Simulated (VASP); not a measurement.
Input of a VASP 6.6.1 run:

File INCAR:

```
SYSTEM = WS2
PREC = Accurate ; ENCUT = 500
EDIFF = 1E-6 ; ISMEAR = 0
SIGMA = 0.01 ; LREAL = .False.
LASPH = .True. ; NELM = 120
ALGO = Normal ; ISIF = 2
LWAVE = .False. ; LCHARG = .True.
GGA = PE ; LELF = .True.
LVHAR = .True. ; NBANDS = 20
GGA_COMPAT = .False.
```

Contents of KPOINTS:

```
regular mesh
0
Gamma
  2 2 2
  0 0 0
```

Contents of POSCAR:

```
WS2
1.0
    1.5312841100      0.8840879300      5.9345351000
   -1.5312841100      0.8840879300      5.9345351000
    0.0000000000     -1.7681748300      5.9345351000
W S
1 2
Direct
    0.0044212452      0.0044212452      0.0044212452
    0.2477000000      0.2477000000      0.2477000000
    0.4190000000      0.4190000000      0.4190000000
```

Potentials or basis: VASP PAW PBE potentials, release 64 (W_sv, S).

The run is started by

```console
$ cat potpaw_PBE.64/W_sv/POTCAR potpaw_PBE.64/S/POTCAR > POTCAR
$ mpirun -np 1 vasp_std > vasp.out
```

Q: What does it give for the largest force?

A: 4.365 eV/Å.

Q: Predict the pressure.

A: 28.7 GPa.

Q: Predict the band gap on the k mesh.

A: 1.97 eV, direct.

Stress tensor (GPa, compression positive):
```
26.17  0.00  0.00
 0.00 26.17  0.00
 0.00  0.00 33.79
```

Caveat: the k points lie up to 1.20 Å⁻¹ apart; spin-orbit coupling is left out, which moves the levels of the heavy elements; forces of over 1 eV/Å act on the atoms, so gaps and moduli don't describe the material at rest. A k mesh can miss the band edges.

The PBE single point behind this (3 atoms in its input) needed 11 s of wall time on one MPI rank of Intel Xeon 6975P-C (Granite Rapids). The host was shared, so the time is rough.
